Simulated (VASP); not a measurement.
C: single point with r2SCAN

The system is C.

```xyz
8
Lattice="-2.4664 -1.4375 3.3533 2.4830 -1.3780 3.3906 0.0598 2.7708 3.3530" Properties=species:S:1:pos:R:3 pbc="T T T"
C     0.0134    0.0095    1.6733
C     0.0357   -1.4219    5.0705
C    -1.2187    0.6431    5.0396
C     1.2681    0.7135    4.9944
C     0.1025   -0.0518    8.4057
C     0.0889    1.3579    5.0405
C     1.2724   -0.7209    5.0636
C    -1.2566   -0.7079    5.1002
```

This cell differs from its parent crystal: atoms moved at random and the cell strained at random.

```yaml
Program: VASP 6.6.1
Task: single point
Functional: r2SCAN
Potentials_or_basis: VASP PAW PBE potentials, release 64 (C)
Cutoff: 520 eV
k_mesh: 6 × 6 × 6
Occupations: gaussian, width 0.05 eV
Spin: no spin polarisation
```

```yaml
Pressure: 7.7 GPa
Largest_force: 4.118 eV/Å
```

Forces on the atoms (eV/Å):
```
C   -0.114 -1.410  0.457
C   -1.089  0.791  0.071
C    3.395  1.387  0.178
C    2.887 -2.180  0.932
C   -3.588  1.569 -0.227
C   -3.172  1.236 -0.238
C   -1.198  1.436 -0.360
C    2.880 -2.828 -0.813
```

Stress tensor (GPa, compression positive):
```
  0.20 -13.93  -0.02
-13.93  21.93  -0.26
 -0.02  -0.26   0.92
```

Run time: 13 min on 1 thread of AMD EPYC 7R43 64-Core Processor (Zen 3), with other jobs on the host, peak memory 0.24 GiB.

Caveat: the cell differs from its parent crystal (atoms moved at random and the cell strained at random); the stress differs along the axes, from 0 to 22 GPa; the PAW data sets were made with another functional, which shifts forces and pressure a little.
